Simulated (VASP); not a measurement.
Crystal: AlIn2As2P.

```
CELL_PARAMETERS angstrom
-3.32777 3.32777 5.53944
3.32777 -3.32777 5.53944
3.32777 3.32777 -5.53944
ATOMIC_POSITIONS crystal
Al 0.00000 0.00000 0.00000
In 0.50000 0.00000 0.50000
In 0.00000 0.50000 0.50000
P 0.50000 0.50000 0.00000
As 0.75000 0.25000 0.50000
As 0.25000 0.75000 0.50000
```

The cell was generated, and may not be a known phase.

```yaml
Program: VASP 6.6.1
Task: relaxation of cell and atoms
Functional: PBE
Potentials_or_basis: VASP PAW PBE potentials, release 64 (Al, In_d, P, As)
Cutoff: 600 eV
k_mesh: 4 × 4 × 4
Occupations: gaussian, width 0.1 eV
Spin: no spin polarisation
```

At the start: pressure -5.4 GPa; volume 40.90 Å³/atom.

How do energy, volume and symmetry change on relaxing?

Over 9 steps the energy falls by 427.7 meV/atom and the volume is 26.76 Å³/atom (-34.6 %); space group I4/mmm (No. 139, to 0.1 Å) before and after.

The path:
```tsv
step	energy change (eV)	largest force (eV/Å)	pressure (GPa)	volume (Å³)
1	0.0000	0.0000	-5.38	245.38
2	-1.3625	0.0000	-3.48	199.79
3	-1.7049	0.0000	-0.48	176.92
4	-2.4797	0.0000	1.64	156.68
5	-2.4944	0.0000	2.37	153.87
6	-2.5538	0.0000	-1.02	164.09
7	-2.5649	0.0000	-0.12	160.97
8	-2.5649	0.0000	-0.17	161.11
9	-2.5661	0.0000	-0.05	160.54
```

Final structure:
```
CELL_PARAMETERS angstrom
-2.72475 2.72475 5.40594
2.72475 -2.72475 5.40594
2.72475 2.72475 -5.40594
ATOMIC_POSITIONS crystal
Al 0.00000 0.00000 0.00000
In 0.50000 0.00000 0.50000
In 0.00000 0.50000 0.50000
P 0.50000 0.50000 0.00000
As 0.75000 0.25000 0.50000
As 0.25000 0.75000 0.50000
```

Caveat: the volume moved by over 15 % at a fixed basis, so the end points are rough.

Time and hardware: the PBE cell relaxation behind this (6 atoms in its input) took 14 min of wall time on one MPI rank of Intel Xeon Platinum 8259CL (Skylake/Cascade Lake). The command was `mpirun -np 1 vasp_std > vasp.out`. The host was shared with other jobs, which can slow a run.
